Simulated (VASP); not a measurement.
# PtSe2 in VASP: notebook

PtSe2 is run at these levels: HSE06, r2SCAN; tasks: single point.

Everything below comes from runs of VASP 6.6.1. Logs are shortened: lines on timing, memory, paths and dates and some standing lists are left out, and cuts for length are marked.

## (1) The cell of the first run

The cell holds a slab with vacuum, 3 atoms: a = 3.666 Å, b = 3.666 Å, c = 30.062 Å, α = 90.00°, β = 90.00°, γ = 120.00°.

## (2) Single point, HSE06 (strain -1.0%)

Contents of POSCAR:

```
PtSe2
1.0
    3.6657592928      0.0000000000      0.0000000000
   -1.8328796464      3.1746406718      0.0000000000
    0.0000000000      0.0000000000     30.0620632936
Pt Se
1 2
Direct
    0.0000000000      0.0000000000      0.2993806484
    0.3333333333      0.6666666667      0.3438906379
    0.6666666667      0.3333333333      0.2548706588
```

Contents of INCAR.step1:

```
PREC     = Accurate       # precision mode
ENCUT    = 520            # plane-wave cutoff, eV
EDIFF    = 1E-5           # SCF threshold, eV
ISMEAR   = 0              # smearing method
SIGMA    = 0.01           # smearing width, eV
LREAL    = F              # projectors in reciprocal space
LASPH    = T              # aspherical terms in the spheres
NELM     = 80             # most SCF steps
ALGO     = Normal         # electronic algorithm
ISIF     = 2              # what is computed and relaxed
LWAVE    = T              # write WAVECAR
LDIPOL   = T            
IDIPOL   = 3            
DIPOL    = 0.5 0.5 0.299
NBANDS   = 18             # bands
GGA      = PE             # functional
```

Contents of INCAR.step2:

```
PREC     = Accurate       # precision mode
ENCUT    = 520            # plane-wave cutoff, eV
EDIFF    = 1E-6           # SCF threshold, eV
ISMEAR   = 0              # smearing method
SIGMA    = 0.01           # smearing width, eV
LREAL    = F              # projectors in reciprocal space
LASPH    = T              # aspherical terms in the spheres
NELM     = 80             # most SCF steps
ALGO     = Normal         # electronic algorithm
ISIF     = 2              # what is computed and relaxed
LWAVE    = F              # write WAVECAR
LCHARG   = T              # write CHGCAR
LDIPOL   = T            
IDIPOL   = 3            
DIPOL    = 0.5 0.5 0.299
GGA      = PE             # functional
LHFCALC  = T              # exact exchange
HFSCREEN = 0.2079         # screening, 1/A
PRECFOCK = Normal       
LELF     = T              # ELF
LVHAR    = T            
LVACPOTAV= T            
NBANDS   = 18             # bands
ISTART   = 1
```

Contents of KPOINTS:

```
Automatic mesh
0
Gamma
  6 6 1
```

Potentials or basis: VASP PAW PBE potentials, release 64 (Pt, Se).

Command:

```console
$ cat potpaw_PBE.64/Pt/POTCAR potpaw_PBE.64/Se/POTCAR > POTCAR
$ cp INCAR.step1 INCAR
$ mpirun -np 1 vasp_std > vasp.out
$ cp INCAR.step2 INCAR
$ mpirun -np 1 vasp_std > vasp.out
```

OUTCAR:

```text
PREC = Accurate
   ENCUT = 520
   EDIFF = 1E-6
   ISMEAR = 0
   LREAL = F
   LASPH = T
   NELM = 80
   ISIF = 2
   GGA = PE
   LHFCALC = T
   HFSCREEN = 0.2079
   PRECFOCK = Normal
   ISTART = 1

 ion  position               nearest neighbor table
   1  0.000  0.000  0.299-   2 2.50   2 2.50   2 2.50   3 2.50   3 2.50   3 2.50
   2  0.333  0.667  0.344-   1 2.50   1 2.50   1 2.50
   3  0.667  0.333  0.255-   1 2.50   1 2.50   1 2.50

  LATTYP: Found a hexagonal cell.
 ALAT       =     3.6657592928
 C/A-ratio  =     8.2007739441

  Lattice vectors:

 A1 = (   3.6657592928,   0.0000000000,   0.0000000000)
 A2 = (  -1.8328796464,   3.1746406718,   0.0000000000)
 A3 = (   0.0000000000,   0.0000000000,  30.0620632936)

Analysis of symmetry for initial positions (statically):
=====================================================================
 Subroutine PRICEL returns:
 Original cell was already a primitive cell.

 Routine SETGRP: Setting up the symmetry group for a
 hexagonal supercell.

 Subroutine GETGRP returns: Found 12 space group operations
 (whereof  6 operations were pure point group operations)
 out of a pool of 24 trial point group operations.

The static configuration has the point symmetry C_3v.
 The point group associated with its full space group is D_3d.

Analysis of symmetry for dynamics (positions and initial velocities):
=====================================================================
 Subroutine PRICEL returns:
 Original cell was already a primitive cell.

 Routine SETGRP: Setting up the symmetry group for a
 hexagonal supercell.

 Subroutine GETGRP returns: Found 12 space group operations
 (whereof  6 operations were pure point group operations)
 out of a pool of 24 trial point group operations.

The dynamic configuration has the point symmetry C_3v.
 The point group associated with its full space group is D_3d.

 Subroutine INISYM returns: Found 12 space group operations
 (whereof  6 operations are pure point group operations),
 and found     1 'primitive' translations

----------------------------------------------------------------------------------------

                                     Primitive cell

  volume of cell :     349.8463

  direct lattice vectors                    reciprocal lattice vectors
     3.665759293  0.000000000  0.000000000     0.272794780  0.157498140  0.000000000
    -1.832879646  3.174640672  0.000000000     0.000000000  0.314996279  0.000000000
     0.000000000  0.000000000 30.062063294     0.000000000  0.000000000  0.033264516

  length of vectors
     3.665759293  3.665759293 30.062063294     0.314996279  0.314996279  0.033264516

  position of ions in fractional coordinates (direct lattice)
     0.000000000  0.000000000  0.299380648
     0.333333333  0.666666667  0.343890638
     0.666666667  0.333333333  0.254870659

  ion indices of the primitive-cell ions
   primitive index   ion index
                 1           1
                 2           2
                 3           3

----------------------------------------------------------------------------------------

 KPOINTS: Automatic mesh

Automatic generation of k-mesh.
 Grid dimensions read from file:
 generate k-points for:    6    6    1

 Generating k-lattice:

  Cartesian coordinates                     Fractional coordinates (reciprocal lattice)
     0.045465797  0.026249690  0.000000000     0.166666667  0.000000000  0.000000000
     0.000000000  0.052499380  0.000000000     0.000000000  0.166666667  0.000000000
     0.000000000  0.000000000  0.033264516     0.000000000  0.000000000  1.000000000

  Length of vectors
     0.052499380  0.052499380  0.033264516

  Shift w.r.t. Gamma in fractional coordinates (k-lattice)
     0.000000000  0.000000000  0.000000000

 Subroutine IBZKPT returns following result:
 ===========================================

 Found      7 irreducible k-points:

 Following reciprocal coordinates:
            Coordinates               Weight
  0.000000  0.000000  0.000000      1.000000
  0.166667 -0.000000  0.000000      6.000000
  0.333333 -0.000000  0.000000      6.000000
  0.500000  0.000000  0.000000      3.000000
  0.166667  0.166667  0.000000      6.000000
  0.333333  0.166667  0.000000     12.000000
  0.333333  0.333333  0.000000      2.000000
   k-points           NKPTS =      7   k-points in BZ     NKDIM =     36   number of bands    NBANDS=     18
   number of dos      NEDOS =    301   number of ions     NIONS =      3
   total plane-waves  NPLWV = 175616
   dimension x,y,z NGX =    28 NGY =   28 NGZ =  224
   dimension x,y,z NGXF=    56 NGYF=   56 NGZF=  448
   ions per type =               1   2
   NGX,Y,Z   is equivalent  to a cutoff of  12.70, 12.70, 12.39 a.u.
   NGXF,Y,Z  is equivalent  to a cutoff of  25.40, 25.40, 24.77 a.u.
 SYSTEM =  unknown system
   PREC   = accura    normal or accurate (medium, high low for compatibility)
   ISTART =      1    job   : 0-new  1-cont  2-samecut
   ICHARG =      0    charge: 1-file 2-atom 10-const
   ISPIN  =      1    spin polarized calculation?
   LNONCOLLINEAR =      F non collinear calculations
   LSORBIT =      F    spin-orbit coupling
   LASPH  =      T    aspherical Exc in radial PAW
   ENCUT  =  520.0 eV  38.22 Ry    6.18 a.u.   6.82  6.82 55.90*2*pi/ulx,y,z
   NELM   =     80;   NELMIN=  2; NELMDL=  0     # of ELM steps
   EDIFF  = 0.1E-05   stopping-criterion for ELM
   LREAL  =      F    real-space projection
   EDIFFG = 0.1E-04   stopping-criterion for IOM
   NSW    =      0    number of steps for IOM
   IBRION =     -1    ionic relax: 0-MD 1-quasi-New 2-CG
   NFREE  =      0    steps in history (QN), initial steepest desc. (CG)
   ISIF   =      2    stress and relaxation
   ISYM   =      3    0-nonsym 1-usesym 2-fastsym
   POTIM  = 0.5000    time-step for ionic-motion
   TEBEG  =    0.0;   TEEND  =   0.0 temperature during run
   PSTRESS=    0.0 pullay stress
   NELECT =      22.0000    total number of electrons
   NUPDOWN=      -1.0000    fix difference up-down
   EMIN   =  10.00;   EMAX   =-10.00  energy-range for DOS
   EFERMI =   0.00;   METHOD = LEGACY
   ISMEAR =     0;   SIGMA  =   0.01  broadening in eV -4-tet -1-fermi 0-gaus
   EFERMI_NEDOS =   21; number of points for ismear=-14 and -15
   IALGO  =     38    algorithm
   IMIX   =      1    mixing-type and parameters
     AMIX     =   0.40;   BMIX     =  1.00
     AMIX_MAG =   1.60;   BMIX_MAG =  1.00
  volume/ion in A,a.u.               =     116.62       786.96
  Fermi-wavevector in a.u.,A,eV,Ry     =   0.651013  1.230237  5.766401  0.423819
  Thomas-Fermi vector in A             =   1.720477
   LORBIT       =      0    0 simple, 1 ext, 2 COOP (PROOUT), +10 PAW based schemes
   GGA     = PE    functional components
   LHFCALC =     T    Hartree Fock is set to
   PRECFOCK=normal    Normal, Fast or Accurate (Low or Medium for compatibility)
   ENCUT4O =  -1.0   cutoff for four orbital integrals eV
   NKREDX  =     1    reduce k-point grid by
   NKREDY  =     1    reduce k-point grid by
   NKREDZ  =     1    reduce k-point grid by
   AEXX    =    0.2500 exact exchange contribution
   HFSCREEN=    0.2079 screening length (either q_TF or 0.3 A-1)
   HFSCREENC=   0.2079 screening length for correlation (either q_TF or 0.3 A-1)
   ENCUTFOCK=  -1.0 apply spherical cutoff to Coloumb kernel
   IVDW    =     0    specifies the selected vdW correction
   LEPSILON=     F    determine dielectric tensor
   LRPA    =     F    only Hartree local field effects (RPA)
 non-spin polarized calculation
 Gauss-broadening in eV      SIGMA  =   0.01
  energy-cutoff  :      520.00
  volume of cell :      349.85
 maximum number of plane-waves:      9442
 NGX is ok and might be reduce to    28
  NGX = 24; NGY = 24; NGZ =180

 number of electron      22.0000001 magnetization

 dipolmoment           0.000000      0.000000      0.000009 electrons x Angstroem

 Free energy of the ion-electron system (eV)
  ---------------------------------------------------
  ext. energy  EPLUGINS =         0.00000000
  ---------------------------------------------------
  free energy    TOTEN  =       -17.27286760 eV

  energy without entropy =      -17.27286760  energy(sigma->0) =      -17.27286760

 E-fermi :  -4.0758     XC(G=0):  -1.9858

 val. band max:       -4.1269187968   @ k =   0.0000   0.0000   0.0000
 cond. band min:      -1.9721067671   @ k =   0.1667  -0.0000   0.0000
 fundamental gap:      2.1548120297
 Fermi energy:        -4.0758419440

 k-point     1 :       0.0000    0.0000    0.0000
  band No.  band energies     occupation
      1     -19.7437      2.00000
      2     -17.7657      2.00000
      3     -10.2885      2.00000
      4      -9.9824      2.00000
      5      -9.9824      2.00000
      6      -7.9506      2.00000
[... 10 lines left out ...]
     17       2.1528      0.00000
     18       2.4229      0.00000

 k-point     2 :       0.1667   -0.0000    0.0000
  band No.  band energies     occupation
      1     -19.4069      2.00000
      2     -17.7742      2.00000
      3     -10.0989      2.00000
      4      -9.9258      2.00000
      5      -9.7769      2.00000
      6      -8.3477      2.00000
[... 10 lines left out ...]
     17       2.6751      0.00000
     18       2.9898      0.00000

 k-point     3 :       0.3333   -0.0000    0.0000
  band No.  band energies     occupation
      1     -18.5967      2.00000
      2     -17.8003      2.00000
      3     -10.4342      2.00000
      4      -9.5163      2.00000
      5      -9.4279      2.00000
      6      -8.9644      2.00000
[... 10 lines left out ...]
     17       3.5742      0.00000
     18       3.7821      0.00000

 k-point     4 :       0.5000    0.0000    0.0000
  band No.  band energies     occupation
      1     -18.0894      2.00000
      2     -17.8059      2.00000
      3     -11.2078      2.00000
      4      -9.5282      2.00000
      5      -9.0191      2.00000
      6      -8.5150      2.00000
[... 10 lines left out ...]
     17       4.7474      0.00000
     18       5.1792      0.00000

 k-point     5 :       0.1667    0.1667    0.0000
  band No.  band energies     occupation
      1     -18.8237      2.00000
      2     -17.7931      2.00000
      3     -10.0259      2.00000
      4      -9.7438      2.00000
      5      -9.4757      2.00000
      6      -8.7159      2.00000
[... 10 lines left out ...]
     17       3.3875      0.00000
     18       3.4297      0.00000

 k-point     6 :       0.3333    0.1667    0.0000
  band No.  band energies     occupation
      1     -18.0982      2.00000
      2     -17.8147      2.00000
      3     -10.6818      2.00000
      4      -9.7789      2.00000
      5      -9.0675      2.00000
      6      -8.5872      2.00000
[... 10 lines left out ...]
     17       4.7455      0.00000
     18       4.8505      0.00000

 k-point     7 :       0.3333    0.3333    0.0000
  band No.  band energies     occupation
      1     -17.8224      2.00000
      2     -17.8224      2.00000
      3     -10.1185      2.00000
      4      -9.9105      2.00000
      5      -9.9105      2.00000
      6      -8.2742      2.00000
[... 10 lines left out ...]
     17       5.4031      0.00000
     18       5.9028      0.00000

------------------------ aborting loop because EDIFF is reached ----------------------------------------

 vacuum level on the upper side and lower side of the slab       (xc-potential included)        -0.201        -0.197

  FORCE on cell =-STRESS in cart. coord.  units (eV):
  Direction    XX          YY          ZZ          XY          YZ          ZX
  --------------------------------------------------------------------------------------
  -------------------------------------------------------------------------------------
  Total       -0.0396309     -0.0396309     -0.7717162      0.0000000      0.0000000     -0.0000000
  in kB       -0.1814962     -0.1814962     -3.5341982      0.0000000      0.0000000     -0.0000000
  external PRESSURE =      -1.2990635 kB  Pullay stress =       0.0000000 kB

 VOLUME and BASIS-vectors are now :
 -----------------------------------------------------------------------------
  energy-cutoff  :      520.00
  volume of cell :      349.85
      direct lattice vectors                 reciprocal lattice vectors
     3.665759293  0.000000000  0.000000000     0.272794780  0.157498140  0.000000000
    -1.832879646  3.174640672  0.000000000     0.000000000  0.314996279  0.000000000
     0.000000000  0.000000000 30.062063294     0.000000000  0.000000000  0.033264516

 POSITION                                       TOTAL-FORCE (eV/Angst)
 -----------------------------------------------------------------------------------
      0.00000      0.00000      9.00000         0.000000      0.000000     -0.000000
     -0.00000      2.11643     10.33806         0.000000     -0.000000     -0.286978
      1.83288      1.05821      7.66194        -0.000000      0.000000      0.286978
 -----------------------------------------------------------------------------------
    total drift:                               -0.000000      0.000000      0.000127

  FREE ENERGIE OF THE ION-ELECTRON SYSTEM (eV)
  ---------------------------------------------------
  free  energy   TOTEN  =       -17.2728675974 eV

  energy  without entropy=      -17.2728675974  energy(sigma->0) =      -17.27286760

 vacuum level on the upper side and lower side of the slab         1.930         1.930
```

Run time: 20 min. Hardware: 1 thread of Intel Xeon 6975P-C (Granite Rapids), shared host; peak memory 0.64 GiB.

Results:

| Item | Value |
| --- | --- |
| Free energy | -17.2729 eV |
| Largest force | 0.287 eV/Å |
| Band gap on the k mesh | 2.15 eV (least direct gap 2.32 eV) |
| Ionisation potential of the upper face | 6.06 eV |

Forces on the atoms (eV/Å):
```
Pt   0.000  0.000  0.000
Se   0.000  0.000 -0.287
Se   0.000  0.000  0.287
```

Levels at points of the mesh, in eV from the valence-band top:
```csv
k point,band 8,band 9,band 10,band 11,band 12,band 13,band 14,band 15
"(0.00, 0.00, 0.00)",-1.95,-0.84,0.00,0.00,3.61,3.61,5.21,5.69
"(0.50, 0.00, 0.00)",-3.11,-2.66,-2.03,-1.80,3.10,3.35,5.48,6.93
```

Caveat: the cell differs from its parent crystal (strain -1.0%); the PAW data sets were made with another functional, which shifts forces and pressure a little; spin-orbit coupling is left out, which moves the levels of the heavy elements.

## (3) Single point, r2SCAN, non-collinear spin, zero start, spin-orbit coupling (strain -4.0%)

Contents of POSCAR:

```
PtSe2
1.0
    3.5546756779      0.0000000000      0.0000000000
   -1.7773378389      3.0784394393      0.0000000000
    0.0000000000      0.0000000000     30.0620632936
Pt Se
1 2
Direct
    0.0000000000      0.0000000000      0.2993806484
    0.3333333333      0.6666666667      0.3459957337
    0.6666666667      0.3333333333      0.2527655630
```

Contents of INCAR.step1:

```
SYSTEM = PtSe2
ALGO = Normal ; DIPOL = 0.5 0.5 0.299
EDIFF = 1E-4 ; ENCUT = 520
GGA = PE ; GGA_COMPAT = .FALSE.
IDIPOL = 3 ; ISMEAR = -1
LASPH = .TRUE. ; LCHARG = .FALSE.
LDIPOL = .TRUE. ; LMAXMIX = 4
LREAL = .FALSE. ; LSORBIT = .TRUE.
LWAVE = .TRUE. ; MAGMOM = 0 0 0 0 0 0 0 0 0
NBANDS = 35 ; NELM = 150
PREC = Accurate ; SIGMA = 0.02
```

Contents of INCAR.step2:

```
SYSTEM = PtSe2
ALGO = Normal ; DIPOL = 0.5 0.5 0.299
EDIFF = 1E-6 ; ENCUT = 520
GGA_COMPAT = .FALSE. ; IDIPOL = 3
ISIF = 2 ; ISMEAR = -1
ISTART = 1 ; LASPH = .TRUE.
LCHARG = .FALSE. ; LDIPOL = .TRUE.
LMAXMIX = 4 ; LMIXTAU = .TRUE.
LORBIT = 11 ; LORBMOM = .TRUE.
LREAL = .FALSE. ; LSORBIT = .TRUE.
LWAVE = .FALSE. ; MAGMOM = 0 0 0 0 0 0 0 0 0
METAGGA = R2SCAN ; NBANDS = 35
NELM = 150 ; PREC = Accurate
SIGMA = 0.02
```

Contents of KPOINTS:

```
k-points
0
G
  12 12 1
  0 0 0
```

Potentials or basis: VASP PAW PBE potentials, release 64 (Pt, Se).

Command:

```console
$ cat potpaw_PBE.64/Pt/POTCAR potpaw_PBE.64/Se/POTCAR > POTCAR
$ cp INCAR.step1 INCAR
$ mpirun -np 1 vasp_ncl > vasp.out
$ cp INCAR.step2 INCAR
$ mpirun -np 1 vasp_ncl > vasp.out
```

Wall time 2.2 h (1 thread of Oxide Virtual Turin-like, shared host); peak memory 1.6 GiB.

It converged, with:

```
Free energy                                           : -81.6969 eV
Largest force                                         : 0.042 eV/Å
Net moment                                            : 0.00 μB per cell
Valence electrons inside the program's atomic spheres : Pt 9.44; Se 3.86
```

Forces in eV/Å, atoms in the order of the input:
```
Pt   0.000  0.000  0.000
Se   0.000  0.000  0.042
Se   0.000  0.000 -0.042
```

Moments on the atoms (μB; x, y, z):
```
Pt  0.00 0.00 0.00
Se  0.00 0.00 0.00
Se  0.00 0.00 0.00
```

Caveat: the cell differs from its parent crystal (strain -4.0%); the PAW data sets were made with another functional, which shifts forces and pressure a little.
